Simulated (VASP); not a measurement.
# Al2InSb3 (an interface model) in VASP: a series of runs

Runs on Al2InSb3 (an interface model). Level: PBEsol. Tasks: single point.

All numbers are computed with VASP 6.6.1; they aren't measurements. Logs are shortened: lines on timing, memory, paths and dates and some standing lists are left out, and cuts for length are marked.

## 1. The cell of the first run

The cell holds layers of an interface, 6 atoms: a = 4.354 Å, b = 4.354 Å, c = 10.987 Å, α = 90.00°, β = 90.00°, γ = 120.00°.

## 2. Single point, PBEsol

Contents of INCAR:

```
ALGO = Normal
EDIFF = 1E-6
ENCUT = 400
GGA = PS
GGA_COMPAT = F
ISIF = 2
ISMEAR = -1
LASPH = T
LCHARG = F
LREAL = F
LWAVE = F
NBANDS = 26
NELM = 120
PREC = Accurate
SIGMA = 0.05
```

Contents of KPOINTS:

```
k-points
0
Gamma
  6 6 3
```

Contents of POSCAR:

```
Al2InSb3
1.0
    3.0786230000     -3.0786230000      0.0000000000
    0.0000000000      3.0786230000     -3.0786230000
    6.3431128656      6.3431128656      6.3431128656
In Sb Al
1 3 2
Direct
    0.0000000000      0.0000000000      0.0149340000
    0.0000000000      0.0000000000      0.2702400000
    0.3333330000      0.6666670000      0.5930080000
    0.6666670000      0.3333330000      0.9146220000
    0.3333330000      0.6666670000      0.3501630000
    0.6666670000      0.3333330000      0.6734970000
```

Potentials or basis: VASP PAW PBE potentials, release 64 (In_d, Sb, Al).

Started as:

```sh
$ cat potpaw_PBE.64/In_d/POTCAR potpaw_PBE.64/Sb/POTCAR potpaw_PBE.64/Al/POTCAR > POTCAR
$ mpirun -np 1 vasp_std > vasp.out
```

OUTCAR:

```text
EDIFF = 1E-6
   ENCUT = 400
   GGA = PS
   ISIF = 2
   ISMEAR = -1
   LASPH = T
   LREAL = F
   NELM = 120
   PREC = Accurate

 ion  position               nearest neighbor table
   1  0.000  0.000  0.015-   4 2.74   4 2.74   4 2.74   2 2.80
   2  0.000  0.000  0.270-   5 2.66   5 2.66   5 2.66   1 2.80
   3  0.333  0.667  0.593-   6 2.66   6 2.66   6 2.66   5 2.67
   4  0.667  0.333  0.915-   6 2.65   1 2.74   1 2.74   1 2.74
   5  0.333  0.667  0.350-   2 2.66   2 2.66   2 2.66   3 2.67
   6  0.667  0.333  0.673-   4 2.65   3 2.66   3 2.66   3 2.66

  LATTYP: Found a hexagonal cell.
 ALAT       =     4.3538304000
 C/A-ratio  =     2.5234317261

  Lattice vectors:

 A1 = (   3.0786230000,  -3.0786230000,   0.0000000000)
 A2 = (   0.0000000000,   3.0786230000,  -3.0786230000)
 A3 = (   6.3431128656,   6.3431128656,   6.3431128656)

Analysis of symmetry for initial positions (statically):
=====================================================================
 Subroutine PRICEL returns:
 Original cell was already a primitive cell.

 Routine SETGRP: Setting up the symmetry group for a
 hexagonal supercell.

 Subroutine GETGRP returns: Found  6 space group operations
 (whereof  6 operations were pure point group operations)
 out of a pool of 24 trial point group operations.

The static configuration has the point symmetry C_3v.

Analysis of symmetry for dynamics (positions and initial velocities):
=====================================================================
 Subroutine PRICEL returns:
 Original cell was already a primitive cell.

 Routine SETGRP: Setting up the symmetry group for a
 hexagonal supercell.

 Subroutine GETGRP returns: Found  6 space group operations
 (whereof  6 operations were pure point group operations)
 out of a pool of 24 trial point group operations.

The dynamic configuration has the point symmetry C_3v.

 Subroutine INISYM returns: Found  6 space group operations
 (whereof  6 operations are pure point group operations),
 and found     1 'primitive' translations

----------------------------------------------------------------------------------------

                                     Primitive cell

  volume of cell :     180.3585

  direct lattice vectors                    reciprocal lattice vectors
     3.078623000 -3.078623000  0.000000000     0.216547030 -0.108273515 -0.108273515
     0.000000000  3.078623000 -3.078623000     0.108273515  0.108273515 -0.216547030
     6.343112866  6.343112866  6.343112866     0.052550434  0.052550434  0.052550434

  length of vectors
     4.353830400  4.353830400 10.986593761     0.265214864  0.265214864  0.091020021

  position of ions in fractional coordinates (direct lattice)
     0.000000000  0.000000000  0.014934000
     0.000000000  0.000000000  0.270240000
     0.333333000  0.666667000  0.593008000
     0.666667000  0.333333000  0.914622000
     0.333333000  0.666667000  0.350163000
     0.666667000  0.333333000  0.673497000

  ion indices of the primitive-cell ions
   primitive index   ion index
                 1           1
                 2           2
                 3           3
                 4           4
                 5           5
                 6           6

----------------------------------------------------------------------------------------

 KPOINTS: k-points

Automatic generation of k-mesh.
 Grid dimensions read from file:
 generate k-points for:    6    6    3

 Generating k-lattice:

  Cartesian coordinates                     Fractional coordinates (reciprocal lattice)
     0.036091172 -0.018045586 -0.018045586     0.166666667  0.000000000  0.000000000
     0.018045586  0.018045586 -0.036091172     0.000000000  0.166666667  0.000000000
     0.017516811  0.017516811  0.017516811     0.000000000  0.000000000  0.333333333

  Length of vectors
     0.044202477  0.044202477  0.030340007

  Shift w.r.t. Gamma in fractional coordinates (k-lattice)
     0.000000000  0.000000000  0.000000000

 Subroutine IBZKPT returns following result:
 ===========================================

 Found     17 irreducible k-points:

 Following reciprocal coordinates:
            Coordinates               Weight
  0.000000  0.000000  0.000000      1.000000
  0.166667  0.000000  0.000000      6.000000
  0.333333  0.000000  0.000000      6.000000
  0.500000  0.000000  0.000000      3.000000
  0.166667  0.166667  0.000000      6.000000
  0.333333  0.166667  0.000000     12.000000
[... 9 lines left out ...]
 -0.166667  0.500000  0.333333     12.000000
  0.333333  0.333333  0.333333      4.000000
   k-points           NKPTS =     17   k-points in BZ     NKDIM =     17   number of bands    NBANDS=     26
   number of dos      NEDOS =    301   number of ions     NIONS =      6
   total plane-waves  NPLWV =  56448
   dimension x,y,z NGX =    28 NGY =   28 NGZ =   72
   dimension x,y,z NGXF=    56 NGYF=   56 NGZF=  144
   ions per type =               1   3   2
   NGX,Y,Z   is equivalent  to a cutoff of  10.69, 10.69, 10.89 a.u.
   NGXF,Y,Z  is equivalent  to a cutoff of  21.38, 21.38, 21.79 a.u.
 SYSTEM =  unknown system
   PREC   = accura    normal or accurate (medium, high low for compatibility)
   ISTART =      0    job   : 0-new  1-cont  2-samecut
   ICHARG =      2    charge: 1-file 2-atom 10-const
   ISPIN  =      1    spin polarized calculation?
   LNONCOLLINEAR =      F non collinear calculations
   LSORBIT =      F    spin-orbit coupling
   LASPH  =      T    aspherical Exc in radial PAW
   ENCUT  =  400.0 eV  29.40 Ry    5.42 a.u.   7.10  7.10 17.92*2*pi/ulx,y,z
   NELM   =    120;   NELMIN=  2; NELMDL= -5     # of ELM steps
   EDIFF  = 0.1E-05   stopping-criterion for ELM
   LREAL  =      F    real-space projection
   EDIFFG = 0.1E-04   stopping-criterion for IOM
   NSW    =      0    number of steps for IOM
   IBRION =     -1    ionic relax: 0-MD 1-quasi-New 2-CG
   NFREE  =      0    steps in history (QN), initial steepest desc. (CG)
   ISIF   =      2    stress and relaxation
   ISYM   =      2    0-nonsym 1-usesym 2-fastsym
   POTIM  = 0.5000    time-step for ionic-motion
   TEBEG  =    0.0;   TEEND  =   0.0 temperature during run
   PSTRESS=    0.0 pullay stress
   NELECT =      34.0000    total number of electrons
   NUPDOWN=      -1.0000    fix difference up-down
   EMIN   =  10.00;   EMAX   =-10.00  energy-range for DOS
   EFERMI =   0.00;   METHOD = LEGACY
   ISMEAR =    -1;   SIGMA  =   0.05  broadening in eV -4-tet -1-fermi 0-gaus
   EFERMI_NEDOS =   21; number of points for ismear=-14 and -15
   IALGO  =     38    algorithm
   IMIX   =      4    mixing-type and parameters
     AMIX     =   0.40;   BMIX     =  1.00
     AMIX_MAG =   1.60;   BMIX_MAG =  1.00
  volume/ion in A,a.u.               =      30.06       202.85
  Fermi-wavevector in a.u.,A,eV,Ry     =   0.938690  1.773867 11.988625  0.881139
  Thomas-Fermi vector in A             =   2.065927
   LORBIT       =      0    0 simple, 1 ext, 2 COOP (PROOUT), +10 PAW based schemes
   GGA     = PS    functional components
   LHFCALC =     F    Hartree Fock is set to
   AEXX    =    0.0000 exact exchange contribution
   IVDW    =     0    specifies the selected vdW correction
   LEPSILON=     F    determine dielectric tensor
   LRPA    =     F    only Hartree local field effects (RPA)
 non-spin polarized calculation
  energy-cutoff  :      400.00
  volume of cell :      180.36
 maximum number of plane-waves:      3303
   NGX = 15   NGY = 15   NGZ = 35

 number of electron      34.0000007 magnetization

 Free energy of the ion-electron system (eV)
  ---------------------------------------------------
  ext. energy  EPLUGINS =         0.00000000
  ---------------------------------------------------
  free energy    TOTEN  =       -25.28114353 eV

  energy without entropy =      -25.28109639  energy(sigma->0) =      -25.28111996

 E-fermi :   5.5875     XC(G=0):  -8.9021

 val. band max:        5.2470187165   @ k =   0.0000   0.0000   0.0000
 cond. band min:       5.9515802411   @ k =   0.0000   0.0000   0.0000
 fundamental gap:      0.7045615246
 Fermi energy:         5.5874606230

 k-point     1 :       0.0000    0.0000    0.0000
  band No.  band energies     occupation
      1      -9.3797      2.00000
      2      -9.3522      2.00000
      3      -9.3522      2.00000
      4      -9.2633      2.00000
      5      -9.2633      2.00000
      6      -5.8720      2.00000
[... 18 lines left out ...]
     25       8.5956      0.00000
     26       9.2099      0.00000

 k-point     2 :       0.1667    0.0000    0.0000
  band No.  band energies     occupation
      1      -9.3910      2.00000
      2      -9.3506      2.00000
      3      -9.3446      2.00000
      4      -9.2676      2.00000
      5      -9.2617      2.00000
      6      -5.6356      2.00000
[... 18 lines left out ...]
     25       9.1818      0.00000
     26       9.1984      0.00000

 k-point     3 :       0.3333    0.0000    0.0000
  band No.  band energies     occupation
      1      -9.4214      2.00000
      2      -9.3402      2.00000
      3      -9.3322      2.00000
      4      -9.2749      2.00000
      5      -9.2554      2.00000
      6      -5.0006      2.00000
[... 18 lines left out ...]
     25       9.8222      0.00000
     26       9.8372      0.00000

 k-point     4 :       0.5000    0.0000    0.0000
  band No.  band energies     occupation
      1      -9.4371      2.00000
      2      -9.3347      2.00000
      3      -9.3278      2.00000
      4      -9.2778      2.00000
      5      -9.2504      2.00000
      6      -4.3944      2.00000
[... 18 lines left out ...]
     25       9.7882      0.00000
     26      10.4922      0.00000
[... 293 lines left out ...]
      1      -9.4309      2.00000
      2      -9.3369      2.00000
      3      -9.3304      2.00000
      4      -9.2741      2.00000
      5      -9.2558      2.00000
      6      -4.4313      2.00000
[... 18 lines left out ...]
     25       9.7904      0.00000
     26      10.6822      0.00000

 k-point    16 :      -0.1667    0.5000    0.3333
  band No.  band energies     occupation
      1      -9.4309      2.00000
      2      -9.3369      2.00000
      3      -9.3304      2.00000
      4      -9.2741      2.00000
      5      -9.2558      2.00000
      6      -4.4818      2.00000
[... 18 lines left out ...]
     25       9.6547      0.00000
     26      10.5162      0.00000

 k-point    17 :       0.3333    0.3333    0.3333
  band No.  band energies     occupation
      1      -9.4323      2.00000
      2      -9.3341      2.00000
      3      -9.3333      2.00000
      4      -9.2664      2.00000
      5      -9.2642      2.00000
      6      -4.0824      2.00000
[... 18 lines left out ...]
     25      10.5169      0.00000
     26      10.5765      0.00000

------------------------ aborting loop because EDIFF is reached ----------------------------------------

  FORCE on cell =-STRESS in cart. coord.  units (eV):
  Direction    XX          YY          ZZ          XY          YZ          ZX
  --------------------------------------------------------------------------------------
  -------------------------------------------------------------------------------------
  Total        1.8438250      1.8438250      1.8438250     -0.8064951     -0.8064951     -0.8064951
  in kB       16.3792334     16.3792334     16.3792334     -7.1643303     -7.1643303     -7.1643303
  external PRESSURE =      16.3792334 kB  Pullay stress =       0.0000000 kB

 VOLUME and BASIS-vectors are now :
 -----------------------------------------------------------------------------
  energy-cutoff  :      400.00
  volume of cell :      180.36
      direct lattice vectors                 reciprocal lattice vectors
     3.078623000 -3.078623000  0.000000000     0.216547030 -0.108273515 -0.108273515
     0.000000000  3.078623000 -3.078623000     0.108273515  0.108273515 -0.216547030
     6.343112866  6.343112866  6.343112866     0.052550434  0.052550434  0.052550434

 POSITION                                       TOTAL-FORCE (eV/Angst)
 -----------------------------------------------------------------------------------
      0.09473      0.09473      0.09473        -0.000824     -0.000824     -0.000824
      1.71416      1.71416      1.71416        -0.013543     -0.013543     -0.013543
      4.78772      4.78773      1.70910        -0.000594     -0.000594     -0.000594
      7.85397      4.77534      4.77534         0.015329      0.015329      0.015329
      3.24733      3.24733      0.16871        -0.000595     -0.000595     -0.000595
      6.32448      3.24586      3.24586         0.000227      0.000227      0.000227
 -----------------------------------------------------------------------------------
    total drift:                               -0.000896     -0.001071     -0.000896

  FREE ENERGIE OF THE ION-ELECTRON SYSTEM (eV)
  ---------------------------------------------------
  free  energy   TOTEN  =       -25.2811435299 eV

  energy  without entropy=      -25.2810963940  energy(sigma->0) =      -25.28111996
```

It took 93 s on 1 thread of Intel Xeon 8259CL, shared host; peak memory 0.25 GiB.

What came out:

| Item | Value |
| --- | --- |
| Free energy | -25.2811 eV |
| Pressure | 1.6 GPa |
| Largest force | 0.027 eV/Å |
| Band gap on the k mesh | 0.70 eV, direct |

Forces on the atoms (eV/Å):
```
In  -0.001 -0.001 -0.001
Sb  -0.014 -0.014 -0.014
Sb  -0.001 -0.001 -0.001
Sb   0.015  0.015  0.015
Al  -0.001 -0.001 -0.001
Al   0.000  0.000  0.000
```

Levels at points of the mesh, in eV from the valence-band top:
| k point | band 13 | band 14 | band 15 | band 16 | band 17 | band 18 | band 19 | band 20 | band 21 | band 22 |
| --- | --- | --- | --- | --- | --- | --- | --- | --- | --- | --- |
| (0.00, 0.00, 0.00) | -0.87 | -0.87 | -0.48 | 0.00 | 0.00 | 0.70 | 1.02 | 1.40 | 2.73 | 2.80 |
| (0.50, 0.00, 0.00) | -2.62 | -2.53 | -2.51 | -1.76 | -1.38 | 0.76 | 1.04 | 1.65 | 1.95 | 3.31 |

Caveat: the PAW data sets were made with another functional, which shifts forces and pressure a little; spin-orbit coupling is left out, which moves the levels of the heavy elements.

[end of part 1 of 2]
